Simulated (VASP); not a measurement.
TaTeS: single point with PBE+D3(BJ)

The system is TaTeS, a slab with vacuum.

```
Ta S Te
1.0
     3.62534    0.00000    0.00000
    -1.81267    3.13964    0.00000
     0.00000    0.00000   32.00000
Ta S Te
1 1 1
Direct
  0.00000 0.00000 0.50568
  0.33333 0.66667 0.54841
  0.33333 0.66667 0.44591
```

This cell differs from its parent crystal: biaxial strain +0.040, then relaxed in part.

```yaml
Program: VASP 6.6.1
Task: single point
Functional: PBE
Dispersion: D3(BJ)
Potentials_or_basis: VASP PAW PBE potentials, release 64 (Ta_pv, S, Te)
Cutoff: 400 eV
k_mesh: 15 × 15 × 1
Occupations: gaussian, width 0.1 eV
Spin: no spin polarisation
Dipole_correction: yes
Further_INCAR_settings: ALGO = Normal; EDIFF = 1e-06; NBANDS = 18; NELMDL = -8
```

* Largest force: 0.019 eV/Å
* Band gap on the k mesh: zero (an odd number of electrons rules out a gap without spin polarisation)
* Dispersion energy per atom: -0.304 eV

Forces on the atoms (eV/Å):
```
Ta   0.000  0.000  0.013
S    0.000  0.000  0.006
Te   0.000  0.000 -0.019
```

Levels at points of the mesh, in eV from the Fermi level:
```csv
k point,band 7,band 8,band 9,band 10,band 11,band 12,band 13,band 14,band 15,band 16
"(0.00, 0.00, 0.00)",-3.16,-3.16,-1.75,-0.65,-0.65,1.17,2.83,2.83,3.23,3.23
```

Wall time 3.3 min on 1 thread of Intel Xeon 8259CL (shared host), peak memory 0.42 GiB.

Caveat: the cell differs from its parent crystal (biaxial strain +0.040, then relaxed in part); spin-orbit coupling is left out, which moves the levels of the heavy elements; an odd number of electrons without spin polarisation forces a metal; a magnetic or distorted state may lie lower.
